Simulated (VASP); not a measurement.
Runs of VASP 6.6.1 on Be. The structure is that of space group Fd-3m (No. 227), or close to it. The cells are those of the table. This isn't the form of Be at room conditions, which is hcp.

| task | level | spin | cell | k mesh | cutoff (eV) | gap on the mesh (eV) | pressure (GPa) |
| --- | --- | --- | --- | --- | --- | --- | --- |
| relaxation of cell and atoms | PBE | off | relaxed from a = 3.537 Å, angles 60.0°, 2 atoms | 13 × 13 × 13 | 600 | none | 0.0 |
| electric field gradients | PBE | off | a = 3.508 Å, angles 60.0°, 2 atoms | 13 × 13 × 13 | 520 | none | -1.6 |
| electric field gradients | PBE | off | a = 3.508 Å, angles 60.0°, 2 atoms | 20 × 20 × 20 | 520 | none | -1.5 |
| electric field gradients | r2SCAN | collinear | a = 3.416 Å, angles 60.0°, 2 atoms | 13 × 13 × 13 | 520 | none | (a) |

Alike in all rows: potentials or basis VASP PAW PBE potentials, release 64 (Be); smearing fermi-dirac 0.08 eV.

Problem. Estimate the missing entries.

Solution. (a) 2.9.

Caveats: the PAW data sets were made with another functional, which shifts forces and pressure a little (at least some runs).

A gap of «none» marks levels without a gap at the run's occupations.

Timing: 4 timed runs behind this (inputs of 2 atoms) took 29 s to 6.8 min of wall time each, on one MPI rank of Intel Xeon 8259CL. For example: PBE cell relaxation, 60 s. Launch command: `mpirun -np 1 vasp_std > vasp.out`. The hosts were shared with other jobs, which can slow a run.
